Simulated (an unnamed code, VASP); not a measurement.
## AgCl: VASP beside the unnamed code

```
Ag Cl
1.0
     1.86465   -5.53801    0.00000
     1.86465    5.53801    0.00000
     0.00000    0.00000    3.91091
Ag Cl
2 2
Cartesian
  1.8647 1.1458 2.9332
  1.8647 -1.1458 0.9777
  1.8647 -4.0477 0.9777
  1.8647 4.0477 2.9332
```

Change from the starting cell: volume scaled by 0.99.

Alike in both runs: task single point; functional PBEsol; k mesh 9 × 9 × 8; occupations fermi-dirac, width 0.03 eV; no spin polarisation.

|  | VASP | unnamed code |
| --- | --- | --- |
| version | VASP 6.6.1 | unnamed code |
| potentials or method | VASP PAW PBE potentials, release 64 (Ag, Cl), cutoff 520 eV | all-electron LAPW, scalar-relativistic |

```tsv
	VASP	unnamed code	unnamed code less VASP
pressure (GPa)	-2.5	-2.4	+0.10
traceless stress, the component that is largest in VASP (GPa)	0.48	0.44	-0.034
rms of the force components (eV/Å)	0.014	0.013	-0.0012
```

VASP's potentials were made for PBE, not for PBEsol. Atom by atom the forces differ by 0.002 eV/Å (rms over components). The unnamed code ran all-electron here, and VASP with PAW potentials.

How long it took:

- unnamed code: 83 s of wall time on 1 thread of an Arm Neoverse V2, started by `dft run input.yaml --threads 1 --pin off --max-ram 6144MiB --backend cpu --events-out ev --progress --plain --runs-dir out`.

Each time is that of a single run on a host shared with other jobs, which can slow it. A time includes anything else that the run computed. The unnamed code was a development build.
